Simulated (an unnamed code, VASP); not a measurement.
## One calculation of LaHg2, two programs

INCAR

```
PREC = Accurate
ENCUT = 410
EDIFF = 1E-8
ISMEAR = -1
SIGMA = 0.08
LREAL = False
LASPH = True
NELM = 200
ALGO = Normal
ISIF = 2
LWAVE = False
LCHARG = False
LEFG = True
NBANDS = 32
GGA_COMPAT = False
LMAXMIX = 6
```

The input KPOINTS:

```
regular mesh
0
Gamma
  8 8 9
```

POSCAR

```
LaHg2
1.0
    4.9247221298      0.0000000000      0.0000000000
   -2.4623610649      4.2649344710      0.0000000000
    0.0000000000      0.0000000000      3.6155697337
La Hg
1 2
Direct
    0.0000000000      0.0000000000      0.0000000000
    0.3333333333      0.6666666667      0.5000000000
    0.6666666667      0.3333333333      0.5000000000
```

Input for the unnamed code:

```yaml
crystal:
  lattice:
    - [4.9247221298, 0.0, 0.0]
    - [-2.4623610649, 4.264934471, 0.0]
    - [0.0, 0.0, 3.6155697337]
  atoms:
    - { symbol: La, position: [0.0, 0.0, 0.0] }
    - { symbol: Hg, position: [0.3333333333, 0.6666666667, 0.5] }
    - { symbol: Hg, position: [0.6666666667, 0.3333333333, 0.5] }
kpoints:
  mp_grid: { grid: [8, 8, 9] }
scf:
  occupations: { method: fermi_dirac, width: 0.08 }
hamiltonian:
  xc: lda
  pseudopotentials: { kind: paw }
output:
  forces: true
  stress: true
  eigenvalues: true
  efg: { contact_densities: true }
```

Change from the starting cell: volume scaled by 0.98, PAW files.

Alike in both runs: task electric field gradients; functional LDA; k mesh 8 × 8 × 9; occupations fermi-dirac, width 0.08 eV; no spin polarisation.

```csv
,VASP,unnamed code
version,VASP 6.6.1,unnamed code
potentials or method,"VASP PAW LDA potentials, release 64 (La, Hg_sv_GW)","PAW with the unnamed code's default frozen-core files, scalar-relativistic"
plane-wave cutoff (eV),410,420
valence electrons in the cell,51,51
```

```tsv
	VASP	unnamed code	unnamed code less VASP
size of Vzz on the site where it differs most (V/Å²)	304.5	285.7	-18.83
```

LDA's correlation is that of Perdew and Zunger in VASP and of Perdew and Wang (1992) in the unnamed code.

Spin-orbit coupling is off throughout.

Run times:

- unnamed code: 9.5 s of wall time on 1 thread of an Arm Neoverse V1, started by `dft run input.yaml --threads 1 --pin off --max-ram 4096MiB --backend cpu --events-out ev --progress --plain --runs-dir out`.

Each time is that of a single run on a host shared with other jobs, which can slow it. A time includes anything else that the run computed. The unnamed code was a development build. These times show the scale of the cost.
